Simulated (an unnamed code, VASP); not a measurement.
# In2TeH2 in VASP and in the unnamed code

```xyz
5
Lattice="1.6565 -8.5196 0.0000 1.6565 8.5196 0.0000 0.0000 0.0000 3.3137" Properties=species:S:1:pos:R:3 pbc="T T T"
In    1.6565    2.6881    1.6569
In    1.6565   -2.6881    1.6569
Te    0.0000    0.0000    0.0000
H     1.6565    5.2695    0.0000
H     1.6565   -5.2695    0.0000
```

Change from the starting cell: species swapped into the Lu2InNi2 type (Cmmm, No. 65).

Alike in both runs: task relaxation of cell and atoms; functional PBE; k mesh 6 × 6 × 6; occupations gaussian, width 0.1 eV; no spin polarisation.

|  | VASP | unnamed code |
| --- | --- | --- |
| version | VASP 6.6.1 | unnamed code |
| potentials or method | VASP PAW PBE potentials, release 64 (In_d, Te, H) | scalar-relativistic, plane waves, PAW |
| plane-wave cutoff (eV) | 600 | 420 |
| valence electrons in the cell | 34 | 44 |

|  | VASP | unnamed code | unnamed code less VASP |
| --- | --- | --- | --- |
| gap on the k mesh at the Fermi level, each at its own relaxed structure (eV) | none | none | - |
| relaxed volume (Å³/atom) | 19.27 | 19.23 | -0.036 |
| relaxed length of the cell vector where the two differ most in proportion (Å) | 9.046 | 9.010 | -0.0363 |

A gap of «none» marks a metal or a gap that the smearing closes. VASP's potentials hold 34 valence electrons a cell and the unnamed code's 44, so a difference there can come from the potentials and not from the codes.

Spin-orbit coupling is off throughout.

Run times:

- unnamed code: 40 s of wall time on 1 thread of an Arm Neoverse V2, started by `dft run input.yaml --threads 1 --pin off --max-ram 2560MiB --backend cpu --events-out ev --progress --plain --runs-dir out`.

Each time is that of a single run on a host shared with other jobs, which can slow it. The unnamed code's time covers its whole relaxation, of 6 steps. The unnamed code was a development build. These times show the scale of the cost.
